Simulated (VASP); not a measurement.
# Ga6SbAs5 (an interface model) in VASP: single point with r2SCAN

Aim: the single point of Ga6SbAs5 (an interface model) with r2SCAN.

Program: VASP 6.6.1. These are calculated values, not measurements. Logs are shortened: lines on timing, memory, paths and dates and some standing lists are left out, and cuts for length are marked.

## (1) The cell of the first run

The cell holds layers of an interface, 12 atoms: a = 4.002 Å, b = 5.660 Å, c = 12.271 Å, α = 90.00°, β = 90.00°, γ = 90.00°.

## (2) Single point, r2SCAN

POSCAR reads:

```
Ga6SbAs5
1.0
    2.8300000000     -2.8300000000      0.0000000000
    0.0000000000      0.0000000000      5.6600000000
   -8.6768300000     -8.6768300000      0.0000000000
Ga As Sb
6 5 1
Direct
    0.0000000000      0.9955040000      0.6458540000
    0.0000000000      0.9955490000      0.0018410000
    0.0000000000      0.9962630000      0.3238440000
    0.5000000000      0.4961920000      0.4878830000
    0.5000000000      0.5312680000      0.8237970000
    0.5000000000      0.4962260000      0.1597020000
    0.0000000000      0.2482180000      0.4854550000
    0.0000000000      0.2482560000      0.1622360000
    0.5000000000      0.7466820000      0.3237990000
    0.5000000000      0.7490030000      0.6507750000
    0.5000000000      0.7490610000      0.9968210000
    0.0000000000      0.2477770000      0.8238410000
```

INCAR.step1 reads:

```
PREC = Accurate
ENCUT = 440
ISMEAR = -1
SIGMA = 0.05
LREAL = False
LASPH = True
NELM = 120
NBANDS = 66
GGA = PE
ALGO = Normal
EDIFF = 1E-5
LWAVE = True
LCHARG = False
GGA_COMPAT = False
```

INCAR.step2 reads:

```
PREC = Accurate
ENCUT = 440
EDIFF = 1E-6
ISMEAR = -1
SIGMA = 0.05
LREAL = False
LASPH = True
NELM = 120
ALGO = Normal
ISIF = 2
LWAVE = False
LCHARG = False
METAGGA = R2SCAN
LMIXTAU = True
NBANDS = 66
ISTART = 1
GGA_COMPAT = False
```

KPOINTS reads:

```
Automatic mesh
0
Gamma
  4 3 1
```

Potentials or basis: VASP PAW PBE potentials, release 64 (Ga_d, As, Sb).

The run is started by

```sh
> cat potpaw_PBE.64/Ga_d/POTCAR potpaw_PBE.64/As/POTCAR potpaw_PBE.64/Sb/POTCAR > POTCAR
> cp INCAR.step1 INCAR
> mpirun -np 1 vasp_std > vasp.out
> cp INCAR.step2 INCAR
> mpirun -np 1 vasp_std > vasp.out
```

OUTCAR:

```text
PREC = Accurate
   ENCUT = 440
   EDIFF = 1E-6
   ISMEAR = -1
   LREAL = False
   LASPH = True
   NELM = 120
   ISIF = 2
   METAGGA = R2SCAN
   ISTART = 1

 ion  position               nearest neighbor table
   1  0.000  0.996  0.646-   7 2.43  10 2.44  10 2.44  12 2.61
   2  0.000  0.996  0.002-   8 2.43  11 2.44  11 2.44  12 2.61
   3  0.000  0.996  0.324-   7 2.44   8 2.44   9 2.45   9 2.45
   4  0.500  0.496  0.488-   7 2.44   7 2.44  10 2.46   9 2.46
   5  0.500  0.531  0.824-  10 2.45  11 2.46  12 2.56  12 2.56
   6  0.500  0.496  0.160-   8 2.44   8 2.44  11 2.46   9 2.46
   7  0.000  0.248  0.485-   1 2.43   3 2.44   4 2.44   4 2.44
   8  0.000  0.248  0.162-   2 2.43   3 2.44   6 2.44   6 2.44
   9  0.500  0.747  0.324-   3 2.45   3 2.45   4 2.46   6 2.46
  10  0.500  0.749  0.651-   1 2.44   1 2.44   5 2.45   4 2.46
  11  0.500  0.749  0.997-   2 2.44   2 2.44   5 2.46   6 2.46
  12  0.000  0.248  0.824-   5 2.56   5 2.56   2 2.61   1 2.61

  LATTYP: Found a simple orthorhombic cell.
 ALAT       =     4.0022243815
 B/A-ratio  =     1.4142135624
 C/A-ratio  =     3.0660176678

  Lattice vectors:

 A1 = (   2.8300000000,  -2.8300000000,   0.0000000000)
 A2 = (   0.0000000000,   0.0000000000,   5.6600000000)
 A3 = (  -8.6768300000,  -8.6768300000,   0.0000000000)

Analysis of symmetry for initial positions (statically):
=====================================================================
 Subroutine PRICEL returns:
 Original cell was already a primitive cell.

 Routine SETGRP: Setting up the symmetry group for a
 simple orthorhombic supercell.

 Subroutine GETGRP returns: Found  2 space group operations
 (whereof  2 operations were pure point group operations)
 out of a pool of  8 trial point group operations.

The static configuration has the point symmetry C_1h.

Analysis of symmetry for dynamics (positions and initial velocities):
=====================================================================
 Subroutine PRICEL returns:
 Original cell was already a primitive cell.

 Routine SETGRP: Setting up the symmetry group for a
 simple orthorhombic supercell.

 Subroutine GETGRP returns: Found  2 space group operations
 (whereof  2 operations were pure point group operations)
 out of a pool of  8 trial point group operations.

The dynamic configuration has the point symmetry C_1h.

 Subroutine INISYM returns: Found  2 space group operations
 (whereof  2 operations are pure point group operations),
 and found     1 'primitive' translations

----------------------------------------------------------------------------------------

                                     Primitive cell

  volume of cell :     277.9675

  direct lattice vectors                    reciprocal lattice vectors
     2.830000000 -2.830000000  0.000000000     0.176678445 -0.176678445  0.000000000
     0.000000000  0.000000000  5.660000000     0.000000000  0.000000000  0.176678445
    -8.676830000 -8.676830000  0.000000000    -0.057624732 -0.057624732  0.000000000

  length of vectors
     4.002224382  5.660000000 12.270890664     0.249861053  0.176678445  0.081493677

  position of ions in fractional coordinates (direct lattice)
     0.000000000  0.995504000  0.645854000
     0.000000000  0.995549000  0.001841000
     0.000000000  0.996263000  0.323844000
     0.500000000  0.496192000  0.487883000
     0.500000000  0.531268000  0.823797000
     0.500000000  0.496226000  0.159702000
     0.000000000  0.248218000  0.485455000
     0.000000000  0.248256000  0.162236000
     0.500000000  0.746682000  0.323799000
     0.500000000  0.749003000  0.650775000
     0.500000000  0.749061000  0.996821000
     0.000000000  0.247777000  0.823841000

  ion indices of the primitive-cell ions
   primitive index   ion index
                 1           1
                 2           2
                 3           3
                 4           4
                 5           5
                 6           6
                 7           7
                 8           8
                 9           9
                10          10
                11          11
                12          12

----------------------------------------------------------------------------------------

 KPOINTS: Automatic mesh

Automatic generation of k-mesh.
 Grid dimensions read from file:
 generate k-points for:    4    3    1

 Generating k-lattice:

  Cartesian coordinates                     Fractional coordinates (reciprocal lattice)
     0.044169611 -0.044169611  0.000000000     0.250000000  0.000000000  0.000000000
     0.000000000  0.000000000  0.058892815     0.000000000  0.333333333  0.000000000
    -0.057624732 -0.057624732  0.000000000     0.000000000  0.000000000  1.000000000

  Length of vectors
     0.062465263  0.058892815  0.081493677

  Shift w.r.t. Gamma in fractional coordinates (k-lattice)
     0.000000000  0.000000000  0.000000000

 Subroutine IBZKPT returns following result:
 ===========================================

 Found      6 irreducible k-points:

 Following reciprocal coordinates:
            Coordinates               Weight
  0.000000  0.000000  0.000000      1.000000
  0.250000  0.000000  0.000000      2.000000
  0.500000  0.000000  0.000000      1.000000
  0.000000  0.333333  0.000000      2.000000
  0.250000  0.333333  0.000000      4.000000
  0.500000  0.333333  0.000000      2.000000
   k-points           NKPTS =      6   k-points in BZ     NKDIM =      6   number of bands    NBANDS=     66
   number of dos      NEDOS =    301   number of ions     NIONS =     12
   total plane-waves  NPLWV =  94080
   dimension x,y,z NGX =    28 NGY =   40 NGZ =   84
   dimension x,y,z NGXF=    56 NGYF=   80 NGZF=  168
   ions per type =               6   5   1
   NGX,Y,Z   is equivalent  to a cutoff of  11.63, 11.75, 11.38 a.u.
   NGXF,Y,Z  is equivalent  to a cutoff of  23.26, 23.50, 22.76 a.u.
 SYSTEM =  unknown system
   PREC   = accura    normal or accurate (medium, high low for compatibility)
   ISTART =      1    job   : 0-new  1-cont  2-samecut
   ICHARG =      0    charge: 1-file 2-atom 10-const
   ISPIN  =      1    spin polarized calculation?
   LNONCOLLINEAR =      F non collinear calculations
   LSORBIT =      F    spin-orbit coupling
   LASPH  =      T    aspherical Exc in radial PAW
   ENCUT  =  440.0 eV  32.34 Ry    5.69 a.u.   6.85  9.68 20.99*2*pi/ulx,y,z
   NELM   =    120;   NELMIN=  2; NELMDL=  0     # of ELM steps
   EDIFF  = 0.1E-05   stopping-criterion for ELM
   LREAL  =      F    real-space projection
   EDIFFG = 0.1E-04   stopping-criterion for IOM
   NSW    =      0    number of steps for IOM
   IBRION =     -1    ionic relax: 0-MD 1-quasi-New 2-CG
   NFREE  =      0    steps in history (QN), initial steepest desc. (CG)
   ISIF   =      2    stress and relaxation
   ISYM   =      2    0-nonsym 1-usesym 2-fastsym
   POTIM  = 0.5000    time-step for ionic-motion
   TEBEG  =    0.0;   TEEND  =   0.0 temperature during run
   PSTRESS=    0.0 pullay stress
   NELECT =     108.0000    total number of electrons
   NUPDOWN=      -1.0000    fix difference up-down
   EMIN   =  10.00;   EMAX   =-10.00  energy-range for DOS
   EFERMI =   0.00;   METHOD = LEGACY
   ISMEAR =    -1;   SIGMA  =   0.05  broadening in eV -4-tet -1-fermi 0-gaus
   EFERMI_NEDOS =   21; number of points for ismear=-14 and -15
   IALGO  =     38    algorithm
   IMIX   =      4    mixing-type and parameters
     AMIX     =   0.40;   BMIX     =  1.00
     AMIX_MAG =   1.60;   BMIX_MAG =  1.00
  volume/ion in A,a.u.               =      23.16       156.32
  Fermi-wavevector in a.u.,A,eV,Ry     =   1.194588  2.257444 19.416060  1.427040
  Thomas-Fermi vector in A             =   2.330574
   LORBIT       =      0    0 simple, 1 ext, 2 COOP (PROOUT), +10 PAW based schemes
   METAGGA = R2SCAN    functional components
   LHFCALC =     F    Hartree Fock is set to
   AEXX    =    0.0000 exact exchange contribution
   IVDW    =     0    specifies the selected vdW correction
   LEPSILON=     F    determine dielectric tensor
   LRPA    =     F    only Hartree local field effects (RPA)
 non-spin polarized calculation
  energy-cutoff  :      440.00
  volume of cell :      277.97
 maximum number of plane-waves:      5824
 NGX is ok and might be reduce to    28

 number of electron     108.0000029 magnetization

 Free energy of the ion-electron system (eV)
  ---------------------------------------------------
  ext. energy  EPLUGINS =         0.00000000
  ---------------------------------------------------
  free energy    TOTEN  =      -171.92236002 eV

  energy without entropy =     -171.92179408  energy(sigma->0) =     -171.92207705

 E-fermi :   4.6914     XC(G=0): -10.2319

 val. band max:        4.4311199011   @ k =   0.0000   0.0000   0.0000
 cond. band min:       4.9515437680   @ k =   0.0000   0.0000   0.0000
 fundamental gap:      0.5204238669
 Fermi energy:         4.6913611736

 k-point     1 :       0.0000    0.0000    0.0000
  band No.  band energies     occupation
      1     -11.4148      2.00000
      2     -11.3936      2.00000
      3     -11.3727      2.00000
      4     -11.3413      2.00000
      5     -11.3129      2.00000
      6     -11.3044      2.00000
[... 58 lines left out ...]
     65       8.7861      0.00000
     66       8.8940      0.00000

 k-point     2 :       0.2500    0.0000    0.0000
  band No.  band energies     occupation
      1     -11.4126      2.00000
      2     -11.4086      2.00000
      3     -11.3888      2.00000
      4     -11.3616      2.00000
      5     -11.3451      2.00000
      6     -11.2909      2.00000
[... 265 lines left out ...]
     65       9.0291      0.00000
     66       9.5773      0.00000

 k-point     6 :       0.5000    0.3333    0.0000
  band No.  band energies     occupation
      1     -11.4196      2.00000
      2     -11.4074      2.00000
      3     -11.4069      2.00000
      4     -11.3716      2.00000
      5     -11.3650      2.00000
      6     -11.2817      2.00000
[... 58 lines left out ...]
     65       9.0180      0.00000
     66       9.1157      0.00000

------------------------ aborting loop because EDIFF is reached ----------------------------------------

  FORCE on cell =-STRESS in cart. coord.  units (eV):
  Direction    XX          YY          ZZ          XY          YZ          ZX
  --------------------------------------------------------------------------------------
  -------------------------------------------------------------------------------------
  Total        3.8757042      3.8757042      1.7590797     -0.7837633     -0.0007395     -0.0007390
  in kB       22.3391816     22.3391816     10.1391640     -4.5175354     -0.0042623     -0.0042596
  external PRESSURE =      18.2725090 kB  Pullay stress =       0.0000000 kB

 VOLUME and BASIS-vectors are now :
 -----------------------------------------------------------------------------
  energy-cutoff  :      440.00
  volume of cell :      277.97
      direct lattice vectors                 reciprocal lattice vectors
     2.830000000 -2.830000000  0.000000000     0.176678445 -0.176678445  0.000000000
     0.000000000  0.000000000  5.660000000     0.000000000  0.000000000  0.176678445
    -8.676830000 -8.676830000  0.000000000    -0.057624732 -0.057624732  0.000000000

 POSITION                                       TOTAL-FORCE (eV/Angst)
 -----------------------------------------------------------------------------------
     -5.60397     -5.60397      5.63455        -0.007136     -0.007136     -0.004959
     -0.01597     -0.01597      5.63481         0.002916      0.002916     -0.009877
     -2.80994     -2.80994      5.63885        -0.003212     -0.003212      0.026666
     -2.81828     -5.64828      2.80845         0.004729      0.004729      0.008142
     -5.73295     -8.56295      3.00698        -0.000120     -0.000120     -0.035199
      0.02929     -2.80071      2.80864         0.004435      0.004435      0.011821
     -4.21221     -4.21221      1.40491         0.010535      0.010535     -0.015228
     -1.40769     -1.40769      1.40513        -0.010171     -0.010171     -0.015771
     -1.39455     -4.22455      4.22622        -0.000734     -0.000734     -0.023338
     -4.23166     -7.06166      4.23936        -0.011383     -0.011383      0.010284
     -7.23425    -10.06425      4.23969         0.010397      0.010397      0.009420
     -7.14833     -7.14833      1.40242        -0.000257     -0.000257      0.038040
 -----------------------------------------------------------------------------------
    total drift:                                0.004284      0.004284      0.078933

  FREE ENERGIE OF THE ION-ELECTRON SYSTEM (eV)
  ---------------------------------------------------
  free  energy   TOTEN  =      -171.9223600199 eV

  energy  without entropy=     -171.9217940839  energy(sigma->0) =     -171.92207705
```

Wall time 7.6 min (1 thread of Intel Xeon 8481C, shared host); peak memory 0.36 GiB.

Results:

```yaml
Free_energy: -171.9224 eV
Pressure: 1.8 GPa
Largest_force: 0.038 eV/Å
Band_gap_on_the_k_mesh: 0.52 eV
```

Forces in eV/Å, atoms in the order of the input:
```
Ga  -0.007 -0.007 -0.005
Ga   0.003  0.003 -0.010
Ga  -0.003 -0.003  0.027
Ga   0.005  0.005  0.008
Ga   0.000  0.000 -0.035
Ga   0.004  0.004  0.012
As   0.011  0.011 -0.015
As  -0.010 -0.010 -0.016
As  -0.001 -0.001 -0.023
As  -0.011 -0.011  0.010
As   0.010  0.010  0.009
Sb   0.000  0.000  0.038
```

Levels at points of the mesh, in eV from the valence-band top:
| k point | band 50 | band 51 | band 52 | band 53 | band 54 | band 55 | band 56 | band 57 | band 58 | band 59 |
| --- | --- | --- | --- | --- | --- | --- | --- | --- | --- | --- |
| (0.00, 0.00, 0.00) | -1.08 | -0.79 | -0.46 | -0.34 | 0.00 | 0.52 | 1.13 | 1.43 | 2.00 | 2.20 |
| (0.50, 0.00, 0.00) | -3.07 | -3.02 | -2.94 | -1.96 | -1.59 | 1.66 | 1.81 | 1.83 | 1.90 | 2.14 |

Caveat: the k points lie up to 0.51 Å⁻¹ apart; semilocal functionals underestimate gaps, and a narrow one can read as zero; the PAW data sets were made with another functional, which shifts forces and pressure a little; spin-orbit coupling is left out, which moves the levels of the heavy elements.
